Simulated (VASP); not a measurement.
# Al26N27 (a cell with a defect): relaxation of the atoms with PBE

The system is Al26N27 (a cell with a defect).

```
Al N
1.0
     0.00000    5.90700    5.90700
     5.90700    0.00000    5.90700
     5.90700    5.90700    0.00000
Al N
26 27
Direct
  0.00000 0.00000 0.33333
  0.00000 0.00000 0.66667
  0.00000 0.33333 0.00000
  0.00000 0.33333 0.33333
  0.00000 0.33333 0.66667
  0.00000 0.66667 0.00000
  0.00000 0.66667 0.33333
  0.00000 0.66667 0.66667
  0.33333 0.00000 0.00000
  0.33333 0.00000 0.33333
  0.33333 0.00000 0.66667
  0.33333 0.33333 0.00000
  0.33333 0.33333 0.33333
  0.33333 0.33333 0.66667
  0.33333 0.66667 0.00000
  0.33333 0.66667 0.33333
  0.33333 0.66667 0.66667
  0.66667 0.00000 0.00000
  0.66667 0.00000 0.33333
  0.66667 0.00000 0.66667
  0.66667 0.33333 0.00000
  0.66667 0.33333 0.33333
  0.66667 0.33333 0.66667
  0.66667 0.66667 0.00000
  0.66667 0.66667 0.33333
  0.66667 0.66667 0.66667
  0.16667 0.16667 0.16667
  0.16667 0.16667 0.50000
  0.16667 0.16667 0.83333
  0.16667 0.50000 0.16667
  0.16667 0.50000 0.50000
  0.16667 0.50000 0.83333
  0.16667 0.83333 0.16667
  0.16667 0.83333 0.50000
  0.16667 0.83333 0.83333
  0.50000 0.16667 0.16667
  0.50000 0.16667 0.50000
  0.50000 0.16667 0.83333
  0.50000 0.50000 0.16667
  0.50000 0.50000 0.50000
  0.50000 0.50000 0.83333
  0.50000 0.83333 0.16667
  0.50000 0.83333 0.50000
  0.50000 0.83333 0.83333
  0.83333 0.16667 0.16667
  0.83333 0.16667 0.50000
  0.83333 0.16667 0.83333
  0.83333 0.50000 0.16667
  0.83333 0.50000 0.50000
  0.83333 0.50000 0.83333
  0.83333 0.83333 0.16667
  0.83333 0.83333 0.50000
  0.83333 0.83333 0.83333
```

This cell differs from its parent crystal: atoms taken out.

```yaml
Program: VASP 6.6.1
Task: relaxation of the atoms
Functional: PBE
Potentials_or_basis: VASP PAW PBE potentials, release 64 (Al, N)
Cutoff: 520 eV
k_mesh: 3 × 3 × 3
Occupations: fermi-dirac, width 0.01 eV
Spin: no spin polarisation
Dipole_correction: no
Charge: -3
Further_INCAR_settings: LREAL = Auto; ALGO = Normal; EDIFF = 1e-06; IBRION = 2; EDIFFG = -0.03; NSW = 60; NELECT = 216.0
```

```yaml
Energy_gained_by_relaxing: 42.5 meV/atom
Ionic_steps: 7
Largest_force_after_relaxing: 0.026 eV/Å
```

Forces on the atoms (eV/Å):
```
Al   0.007  0.007  0.000
Al  -0.007 -0.007  0.000
Al   0.007  0.000  0.007
Al   0.005 -0.005 -0.005
Al   0.000 -0.007  0.007
Al  -0.007  0.000 -0.007
Al   0.000  0.007 -0.007
Al  -0.005  0.005  0.005
Al   0.000  0.007  0.007
Al  -0.005  0.005 -0.005
Al  -0.007  0.000  0.007
Al  -0.005 -0.005  0.005
Al   0.005  0.005  0.005
Al   0.000  0.000  0.022
Al  -0.007  0.007  0.000
Al   0.000  0.022  0.000
Al  -0.022  0.000  0.000
Al   0.000 -0.007 -0.007
Al   0.007  0.000 -0.007
Al   0.005 -0.005  0.005
Al   0.007 -0.007  0.000
Al   0.022  0.000  0.000
Al   0.000 -0.022  0.000
Al   0.005  0.005 -0.005
Al   0.000  0.000 -0.022
Al  -0.005 -0.005 -0.005
N    0.015  0.015  0.015
N   -0.015 -0.015  0.015
N    0.000  0.000  0.012
N   -0.015  0.015 -0.015
N    0.000  0.010  0.010
N   -0.010  0.000  0.010
N    0.000  0.012  0.000
N   -0.010  0.010  0.000
N   -0.012  0.000  0.000
N    0.015 -0.015 -0.015
N    0.010  0.000  0.010
N    0.000 -0.010  0.010
N    0.010  0.010  0.000
N    0.000  0.000  0.000
N   -0.010 -0.010  0.000
N    0.000  0.010 -0.010
N   -0.010  0.000 -0.010
N   -0.015  0.015  0.015
N    0.012  0.000  0.000
N    0.010 -0.010  0.000
N    0.000 -0.012  0.000
N    0.010  0.000 -0.010
N    0.000 -0.010 -0.010
N    0.015 -0.015  0.015
N    0.000  0.000 -0.012
N    0.015  0.015 -0.015
N   -0.015 -0.015 -0.015
```

The path:
```csv
step,energy change (eV),largest force (eV/Å),pressure (GPa)
1,0.0000,2.9881,43.82
2,0.9404,5.0263,47.97
3,-2.0480,1.0513,44.58
4,-2.2115,0.4185,44.68
5,-2.2465,0.1525,44.61
6,-2.2541,0.0562,44.70
7,-2.2544,0.0264,44.69
```

Final structure:
```
CELL_PARAMETERS angstrom
0.00000 5.90700 5.90700
5.90700 0.00000 5.90700
5.90700 5.90700 0.00000
ATOMIC_POSITIONS crystal
Al 0.00000 0.00000 0.32377
Al 0.00000 0.00000 0.67623
Al 0.00000 0.32377 0.00000
Al 0.99859 0.33380 0.33380
Al 0.00000 0.32377 0.67623
Al 0.00000 0.67623 0.00000
Al 0.00000 0.67623 0.32377
Al 0.00141 0.66620 0.66620
Al 0.32377 0.00000 0.00000
Al 0.33380 0.99859 0.33380
Al 0.32377 0.00000 0.67623
Al 0.33380 0.33380 0.99859
Al 0.33380 0.33380 0.33380
Al 0.33274 0.33274 0.66726
Al 0.32377 0.67623 0.00000
Al 0.33274 0.66726 0.33274
Al 0.33274 0.66726 0.66726
Al 0.67623 0.00000 0.00000
Al 0.67623 0.00000 0.32377
Al 0.66620 0.00141 0.66620
Al 0.67623 0.32377 0.00000
Al 0.66726 0.33274 0.33274
Al 0.66726 0.33274 0.66726
Al 0.66620 0.66620 0.00141
Al 0.66726 0.66726 0.33274
Al 0.66620 0.66620 0.66620
N 0.16711 0.16711 0.16711
N 0.16711 0.16711 0.49866
N 0.17387 0.17387 0.82613
N 0.16711 0.49866 0.16711
N 0.16549 0.50000 0.50000
N 0.16549 0.50000 0.83451
N 0.17387 0.82613 0.17387
N 0.16549 0.83451 0.50000
N 0.17387 0.82613 0.82613
N 0.49866 0.16711 0.16711
N 0.50000 0.16549 0.50000
N 0.50000 0.16549 0.83451
N 0.50000 0.50000 0.16549
N 0.50000 0.50000 0.50000
N 0.50000 0.50000 0.83451
N 0.50000 0.83451 0.16549
N 0.50000 0.83451 0.50000
N 0.50134 0.83289 0.83289
N 0.82613 0.17387 0.17387
N 0.83451 0.16549 0.50000
N 0.82613 0.17387 0.82613
N 0.83451 0.50000 0.16549
N 0.83451 0.50000 0.50000
N 0.83289 0.50134 0.83289
N 0.82613 0.82613 0.17387
N 0.83289 0.83289 0.50134
N 0.83289 0.83289 0.83289
```

Levels at points of the mesh, in eV from the Fermi level:
| k point | band 105 | band 106 | band 107 | band 108 | band 109 | band 110 | band 111 | band 112 |
| --- | --- | --- | --- | --- | --- | --- | --- | --- |
| (0.00, 0.00, 0.00) | -0.50 | -0.28 | -0.28 | -0.28 | 5.64 | 5.64 | 5.71 | 5.97 |

Run time: 11 min on 1 × NVIDIA H100 80GB with 1 thread of AMD EPYC 7R13 Processor (Zen 3) (shared host), peak memory 1.6 GiB.

Caveat: the cell carries a net charge on a neutralising background, which shifts energy and pressure; the cell differs from its parent crystal (atoms taken out); the cell is charged against a uniform background, so pressure and absolute levels hang on convention.
